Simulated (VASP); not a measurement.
# LuIn2SiAu2 (P-4m2) in VASP: a series of runs

Runs on LuIn2SiAu2. Level: PBE. Tasks: single point, relaxation of cell and atoms.

Everything below comes from runs of VASP 6.6.1. Logs are shortened: lines on timing, memory, paths and dates and some standing lists are left out, and cuts for length are marked.

**1. The cell of the first run**

Symmetry: P-4m2, No. 115, tetragonal system. Conventional cell: a = 4.100 Å, b = 4.100 Å, c = 7.776 Å, α = 90.00°, β = 90.00°, γ = 90.00°. Within 3.8 Å of Lu (site symmetry -4m2) lie 4 Si at 2.90 Å and 4 Au at 2.96 Å and 4 In at 3.47 Å. In (site symmetry 2mm) has 5 Au at 2.85 to 2.97 Å and 2 Lu at 3.47 Å and 2 Si at 3.47 Å and 4 In at 3.63 Å within 3.8 Å. Within 3.8 Å of Si (site symmetry -4m2) lie 4 Lu at 2.90 Å and 4 Au at 2.96 Å and 4 In at 3.47 Å. Au (site symmetry 2mm) has 5 In at 2.85 to 2.97 Å and 2 Lu at 2.96 Å and 2 Si at 2.96 Å within 3.8 Å.

The cell was generated, and may not be a known phase.

**2. Single point, PBE**

Input file INCAR:

```
ALGO = Normal
EDIFF = 1E-7
ENCUT = 520
GGA = PE
ISIF = 2
ISMEAR = 0
LASPH = T
LCHARG = F
LREAL = F
LWAVE = F
NBANDS = 48
NELM = 100
PREC = Accurate
SIGMA = 0.2
```

Input file KPOINTS:

```
k-points
0
Gamma
  4 4 2
```

Input file POSCAR:

```
LuIn2SiAu2
1.0
    4.1000718620      0.0000000000      0.0000000000
    0.0000000000      4.1000718620      0.0000000000
    0.0000000000      0.0000000000      7.7757280794
Lu In Si Au
1 2 1 2
Direct
    0.5000000000      0.5000000000      0.0000000000
    0.5000000000      0.0000000000      0.3593494599
    0.0000000000      0.5000000000      0.6406505401
    0.0000000000      0.0000000000      0.0000000000
    0.5000000000      0.0000000000      0.7254008866
    0.0000000000      0.5000000000      0.2745991134
```

Potentials or basis: VASP PAW PBE potentials, release 64 (Lu, In_d, Si, Au).

Launch:

```bash
$ cat potpaw_PBE.64/Lu/POTCAR potpaw_PBE.64/In_d/POTCAR potpaw_PBE.64/Si/POTCAR potpaw_PBE.64/Au/POTCAR > POTCAR
$ mpirun -np 1 vasp_std > vasp.out
```

OUTCAR:

```text
EDIFF = 1E-7
   ENCUT = 520
   GGA = PE
   ISIF = 2
   ISMEAR = 0
   LASPH = T
   LREAL = F
   NELM = 100
   PREC = Accurate

 ion  position               nearest neighbor table
   1  0.500  0.500  0.000-   4 2.90   4 2.90   4 2.90   4 2.90   5 2.96   6 2.96   6 2.96   5 2.96
                             3 3.47   2 3.47   3 3.47   2 3.47
   2  0.500  0.000  0.359-   5 2.85   6 2.97   6 2.97   6 2.97   6 2.97   1 3.47   4 3.47   4 3.47
                             1 3.47   3 3.63   3 3.63   3 3.63   3 3.63
   3  0.000  0.500  0.641-   6 2.85   5 2.97   5 2.97   5 2.97   5 2.97   1 3.47   1 3.47   4 3.47
                             4 3.47   2 3.63   2 3.63   2 3.63   2 3.63
   4  0.000  0.000  0.000-   1 2.90   1 2.90   1 2.90   1 2.90   6 2.96   6 2.96   5 2.96   5 2.96
                             2 3.47   2 3.47   3 3.47   3 3.47
   5  0.500  0.000  0.725-   2 2.85   1 2.96   4 2.96   1 2.96   4 2.96   3 2.97   3 2.97   3 2.97
                             3 2.97
   6  0.000  0.500  0.275-   3 2.85   1 2.96   4 2.96   4 2.96   1 2.96   2 2.97   2 2.97   2 2.97
                             2 2.97

  LATTYP: Found a simple tetragonal cell.
 ALAT       =     4.1000718620
 C/A-ratio  =     1.8964858034

  Lattice vectors:

 A1 = (   4.1000718620,   0.0000000000,   0.0000000000)
 A2 = (   0.0000000000,   4.1000718620,   0.0000000000)
 A3 = (   0.0000000000,   0.0000000000,   7.7757280794)

Analysis of symmetry for initial positions (statically):
=====================================================================
 Subroutine PRICEL returns:
 Original cell was already a primitive cell.

 Routine SETGRP: Setting up the symmetry group for a
 simple tetragonal supercell.

 Subroutine GETGRP returns: Found  8 space group operations
 (whereof  8 operations were pure point group operations)
 out of a pool of 16 trial point group operations.

The static configuration has the point symmetry D_2d.

Analysis of symmetry for dynamics (positions and initial velocities):
=====================================================================
 Subroutine PRICEL returns:
 Original cell was already a primitive cell.

 Routine SETGRP: Setting up the symmetry group for a
 simple tetragonal supercell.

 Subroutine GETGRP returns: Found  8 space group operations
 (whereof  8 operations were pure point group operations)
 out of a pool of 16 trial point group operations.

The dynamic configuration has the point symmetry D_2d.

 Subroutine INISYM returns: Found  8 space group operations
 (whereof  8 operations are pure point group operations),
 and found     1 'primitive' translations

----------------------------------------------------------------------------------------

                                     Primitive cell

  volume of cell :     130.7146

  direct lattice vectors                    reciprocal lattice vectors
     4.100071862  0.000000000  0.000000000     0.243898164  0.000000000  0.000000000
     0.000000000  4.100071862  0.000000000     0.000000000  0.243898164  0.000000000
     0.000000000  0.000000000  7.775728079     0.000000000  0.000000000  0.128605320

  length of vectors
     4.100071862  4.100071862  7.775728079     0.243898164  0.243898164  0.128605320

  position of ions in fractional coordinates (direct lattice)
     0.500000000  0.500000000  0.000000000
     0.500000000  0.000000000  0.359349460
     0.000000000  0.500000000  0.640650540
     0.000000000  0.000000000  0.000000000
     0.500000000  0.000000000  0.725400887
     0.000000000  0.500000000  0.274599113

  ion indices of the primitive-cell ions
   primitive index   ion index
                 1           1
                 2           2
                 3           3
                 4           4
                 5           5
                 6           6

----------------------------------------------------------------------------------------

 KPOINTS: k-points

Automatic generation of k-mesh.
 Grid dimensions read from file:
 generate k-points for:    4    4    2

 Generating k-lattice:

  Cartesian coordinates                     Fractional coordinates (reciprocal lattice)
     0.060974541  0.000000000  0.000000000     0.250000000  0.000000000  0.000000000
     0.000000000  0.060974541  0.000000000     0.000000000  0.250000000  0.000000000
     0.000000000  0.000000000  0.064302660     0.000000000  0.000000000  0.500000000

  Length of vectors
     0.060974541  0.060974541  0.064302660

  Shift w.r.t. Gamma in fractional coordinates (k-lattice)
     0.000000000  0.000000000  0.000000000

 Subroutine IBZKPT returns following result:
 ===========================================

 Found     12 irreducible k-points:

 Following reciprocal coordinates:
            Coordinates               Weight
  0.000000  0.000000  0.000000      1.000000
  0.250000  0.000000  0.000000      4.000000
  0.500000  0.000000  0.000000      2.000000
  0.250000  0.250000  0.000000      4.000000
  0.500000  0.250000  0.000000      4.000000
  0.500000  0.500000  0.000000      1.000000
  0.000000  0.000000  0.500000      1.000000
  0.250000  0.000000  0.500000      4.000000
  0.500000  0.000000  0.500000      2.000000
  0.250000  0.250000  0.500000      4.000000
  0.500000  0.250000  0.500000      4.000000
  0.500000  0.500000  0.500000      1.000000
   k-points           NKPTS =     12   k-points in BZ     NKDIM =     12   number of bands    NBANDS=     48
   number of dos      NEDOS =    301   number of ions     NIONS =      6
   total plane-waves  NPLWV =  54000
   dimension x,y,z NGX =    30 NGY =   30 NGZ =   60
   dimension x,y,z NGXF=    60 NGYF=   60 NGZF=  120
   ions per type =               1   2   1   2
   NGX,Y,Z   is equivalent  to a cutoff of  12.16, 12.16, 12.83 a.u.
   NGXF,Y,Z  is equivalent  to a cutoff of  24.33, 24.33, 25.66 a.u.
 SYSTEM =  unknown system
   PREC   = accura    normal or accurate (medium, high low for compatibility)
   ISTART =      0    job   : 0-new  1-cont  2-samecut
   ICHARG =      2    charge: 1-file 2-atom 10-const
   ISPIN  =      1    spin polarized calculation?
   LNONCOLLINEAR =      F non collinear calculations
   LSORBIT =      F    spin-orbit coupling
   LASPH  =      T    aspherical Exc in radial PAW
   ENCUT  =  520.0 eV  38.22 Ry    6.18 a.u.   7.62  7.62 14.46*2*pi/ulx,y,z
   NELM   =    100;   NELMIN=  2; NELMDL= -5     # of ELM steps
   EDIFF  = 0.1E-06   stopping-criterion for ELM
   LREAL  =      F    real-space projection
   EDIFFG = 0.1E-05   stopping-criterion for IOM
   NSW    =      0    number of steps for IOM
   IBRION =     -1    ionic relax: 0-MD 1-quasi-New 2-CG
   NFREE  =      0    steps in history (QN), initial steepest desc. (CG)
   ISIF   =      2    stress and relaxation
   ISYM   =      2    0-nonsym 1-usesym 2-fastsym
   POTIM  = 0.5000    time-step for ionic-motion
   TEBEG  =    0.0;   TEEND  =   0.0 temperature during run
   PSTRESS=    0.0 pullay stress
   NELECT =      77.0000    total number of electrons
   NUPDOWN=      -1.0000    fix difference up-down
   EMIN   =  10.00;   EMAX   =-10.00  energy-range for DOS
   EFERMI =   0.00;   METHOD = LEGACY
   ISMEAR =     0;   SIGMA  =   0.20  broadening in eV -4-tet -1-fermi 0-gaus
   EFERMI_NEDOS =   21; number of points for ismear=-14 and -15
   IALGO  =     38    algorithm
   IMIX   =      4    mixing-type and parameters
     AMIX     =   0.40;   BMIX     =  1.00
     AMIX_MAG =   1.60;   BMIX_MAG =  1.00
  volume/ion in A,a.u.               =      21.79       147.02
  Fermi-wavevector in a.u.,A,eV,Ry     =   1.372346  2.593359 25.624322  1.883335
  Thomas-Fermi vector in A             =   2.497962
   LORBIT       =      0    0 simple, 1 ext, 2 COOP (PROOUT), +10 PAW based schemes
   GGA     = PE    functional components
   LHFCALC =     F    Hartree Fock is set to
   AEXX    =    0.0000 exact exchange contribution
   IVDW    =     0    specifies the selected vdW correction
   LEPSILON=     F    determine dielectric tensor
   LRPA    =     F    only Hartree local field effects (RPA)
 non-spin polarized calculation
 Gauss-broadening in eV      SIGMA  =   0.20
  energy-cutoff  :      520.00
  volume of cell :      130.71
 maximum number of plane-waves:      3544
   NGX = 15   NGY = 15   NGZ = 29

 number of electron      76.9999960 magnetization

 Free energy of the ion-electron system (eV)
  ---------------------------------------------------
  ext. energy  EPLUGINS =         0.00000000
  ---------------------------------------------------
  free energy    TOTEN  =       -23.64454394 eV

  energy without entropy =      -23.58531168  energy(sigma->0) =      -23.61492781

 E-fermi :   6.9967     XC(G=0): -11.0540

 val. band max:        6.9852510573   @ k =   0.2500   0.2500   0.0000
 cond. band min:       7.0544798020   @ k =   0.2500   0.2500   0.0000
 fundamental gap:      0.0692287446
 Fermi energy:         6.9966916553

 k-point     1 :       0.0000    0.0000    0.0000
  band No.  band energies     occupation
      1     -49.1271      2.00000
      2     -19.9529      2.00000
      3     -19.7525      2.00000
      4     -19.7525      2.00000
      5      -7.5633      2.00000
      6      -7.5496      2.00000
[... 40 lines left out ...]
     47      11.2768      0.00000
     48      12.9217      0.00000

 k-point     2 :       0.2500    0.0000    0.0000
  band No.  band energies     occupation
      1     -49.1267      2.00000
      2     -19.9503      2.00000
      3     -19.7812      2.00000
      4     -19.7497      2.00000
      5      -7.5481      2.00000
      6      -7.5427      2.00000
[... 40 lines left out ...]
     47      12.5984      0.00000
     48      12.9541      0.00000

 k-point     3 :       0.5000    0.0000    0.0000
  band No.  band energies     occupation
      1     -49.1263      2.00000
      2     -19.9477      2.00000
      3     -19.8095      2.00000
      4     -19.7468      2.00000
      5      -7.5443      2.00000
      6      -7.5388      2.00000
[... 40 lines left out ...]
     47      12.0629      0.00000
     48      12.3762      0.00000

 k-point     4 :       0.2500    0.2500    0.0000
  band No.  band energies     occupation
      1     -49.1263      2.00000
      2     -19.9477      2.00000
      3     -19.7784      2.00000
      4     -19.7763      2.00000
      5      -7.5601      2.00000
      6      -7.5403      2.00000
[... 40 lines left out ...]
     47      11.9435      0.00000
     48      12.8143      0.00000

 k-point     5 :       0.5000    0.2500    0.0000
  band No.  band energies     occupation
      1     -49.1259      2.00000
      2     -19.9452      2.00000
      3     -19.8048      2.00000
      4     -19.7735      2.00000
      5      -7.5691      2.00000
      6      -7.5638      2.00000
[... 40 lines left out ...]
     47      11.9002      0.00000
     48      12.5315      0.00000

 k-point     6 :       0.5000    0.5000    0.0000
  band No.  band energies     occupation
      1     -49.1255      2.00000
      2     -19.9427      2.00000
      3     -19.8000      2.00000
      4     -19.8000      2.00000
      5      -7.5679      2.00000
      6      -7.5679      2.00000
[... 40 lines left out ...]
     47      11.7311      0.00000
     48      11.8092      0.00000

 k-point     7 :       0.0000    0.0000    0.5000
  band No.  band energies     occupation
      1     -49.1271      2.00000
      2     -19.9529      2.00000
      3     -19.7525      2.00000
      4     -19.7525      2.00000
      5      -7.5630      2.00000
      6      -7.5478      2.00000
[... 40 lines left out ...]
     47      11.4970      0.00000
     48      11.7021      0.00000

 k-point     8 :       0.2500    0.0000    0.5000
  band No.  band energies     occupation
      1     -49.1267      2.00000
      2     -19.9503      2.00000
      3     -19.7811      2.00000
      4     -19.7497      2.00000
      5      -7.5480      2.00000
      6      -7.5425      2.00000
[... 40 lines left out ...]
     47      11.9049      0.00000
     48      12.8022      0.00000

 k-point     9 :       0.5000    0.0000    0.5000
  band No.  band energies     occupation
      1     -49.1263      2.00000
      2     -19.9477      2.00000
      3     -19.8095      2.00000
      4     -19.7468      2.00000
      5      -7.5439      2.00000
      6      -7.5390      2.00000
[... 40 lines left out ...]
     47      12.7053      0.00000
     48      12.9173      0.00000

 k-point    10 :       0.2500    0.2500    0.5000
  band No.  band energies     occupation
      1     -49.1263      2.00000
      2     -19.9478      2.00000
      3     -19.7784      2.00000
      4     -19.7763      2.00000
      5      -7.5583      2.00000
      6      -7.5407      2.00000
[... 40 lines left out ...]
     47      11.7741      0.00000
     48      12.3364      0.00000

 k-point    11 :       0.5000    0.2500    0.5000
  band No.  band energies     occupation
      1     -49.1259      2.00000
      2     -19.9452      2.00000
      3     -19.8047      2.00000
      4     -19.7735      2.00000
      5      -7.5661      2.00000
      6      -7.5633      2.00000
[... 40 lines left out ...]
     47      11.8245      0.00000
     48      12.4272      0.00000

 k-point    12 :       0.5000    0.5000    0.5000
  band No.  band energies     occupation
      1     -49.1255      2.00000
      2     -19.9428      2.00000
      3     -19.8000      2.00000
      4     -19.8000      2.00000
      5      -7.5683      2.00000
      6      -7.5683      2.00000
[... 40 lines left out ...]
     47      11.6943      0.00000
     48      12.5980      0.00000

------------------------ aborting loop because EDIFF is reached ----------------------------------------

  FORCE on cell =-STRESS in cart. coord.  units (eV):
  Direction    XX          YY          ZZ          XY          YZ          ZX
  --------------------------------------------------------------------------------------
  -------------------------------------------------------------------------------------
  Total       -0.4839835     -0.4839835     -0.4325228      0.0000000      0.0000000     -0.0000000
  in kB       -5.9322186     -5.9322186     -5.3014609      0.0000000      0.0000000     -0.0000000
  external PRESSURE =      -5.7219661 kB  Pullay stress =       0.0000000 kB

 VOLUME and BASIS-vectors are now :
 -----------------------------------------------------------------------------
  energy-cutoff  :      520.00
  volume of cell :      130.71
      direct lattice vectors                 reciprocal lattice vectors
     4.100071862  0.000000000  0.000000000     0.243898164  0.000000000  0.000000000
     0.000000000  4.100071862  0.000000000     0.000000000  0.243898164  0.000000000
     0.000000000  0.000000000  7.775728079     0.000000000  0.000000000  0.128605320

 POSITION                                       TOTAL-FORCE (eV/Angst)
 -----------------------------------------------------------------------------------
      2.05004      2.05004      0.00000        -0.000000      0.000000      0.000000
      2.05004      0.00000      2.79420        -0.000000     -0.000000     -0.031155
      0.00000      2.05004      4.98152        -0.000000     -0.000000      0.031155
      0.00000      0.00000      0.00000        -0.000000     -0.000000      0.000000
      2.05004      0.00000      5.64052        -0.000000     -0.000000      0.053398
      0.00000      2.05004      2.13521         0.000000     -0.000000     -0.053398
 -----------------------------------------------------------------------------------
    total drift:                                0.000000      0.000000     -0.000000

  FREE ENERGIE OF THE ION-ELECTRON SYSTEM (eV)
  ---------------------------------------------------
  free  energy   TOTEN  =       -23.6445439388 eV

  energy  without entropy=      -23.5853116847  energy(sigma->0) =      -23.61492781
```

It took 3 min on 1 thread of AMD EPYC, shared host; peak memory 0.24 GiB.

Results:

- Free energy: -23.6445 eV
- Pressure: -0.6 GPa
- Largest force: 0.053 eV/Å
- Band gap on the k mesh: zero (an odd number of electrons rules out a gap without spin polarisation)

Forces on the atoms (eV/Å):
```
Lu   0.000  0.000  0.000
In   0.000  0.000 -0.031
In   0.000  0.000  0.031
Si   0.000  0.000  0.000
Au   0.000  0.000  0.053
Au   0.000  0.000 -0.053
```

Levels at points of the mesh, in eV from the Fermi level:
| k point | band 34 | band 35 | band 36 | band 37 | band 38 | band 39 | band 40 | band 41 | band 42 | band 43 |
| --- | --- | --- | --- | --- | --- | --- | --- | --- | --- | --- |
| (0.00, 0.00, 0.00) | -4.31 | -0.31 | -0.23 | -0.23 | 0.34 | 0.93 | 1.39 | 1.39 | 1.88 | 2.59 |
| (0.50, 0.00, 0.00) | -4.14 | -3.77 | -3.25 | -2.71 | -0.81 | 1.82 | 1.84 | 2.80 | 2.85 | 3.76 |
| (0.50, 0.50, 0.00) | -3.22 | -3.07 | -1.84 | -1.84 | -1.71 | -1.15 | -1.15 | -0.68 | -0.44 | 2.88 |
| (0.00, 0.00, 0.50) | -2.83 | -2.62 | -0.19 | 0.21 | 0.21 | 0.43 | 0.43 | 1.10 | 2.59 | 3.29 |
| (0.50, 0.00, 0.50) | -4.16 | -3.96 | -1.92 | -1.08 | -0.81 | -0.73 | 1.16 | 2.58 | 3.64 | 3.66 |
| (0.50, 0.50, 0.50) | -3.25 | -3.00 | -2.11 | -2.05 | -2.05 | -1.68 | 0.15 | 0.15 | 0.97 | 1.67 |

Caveat: the k points lie up to 0.40 Å⁻¹ apart, too coarse for converged energies and pressures of a metal; spin-orbit coupling is left out, which moves the levels of the heavy elements.

[end of part 1 of 2]

The gap in the log of VASP goes by the Fermi energy; the results here count the filled bands.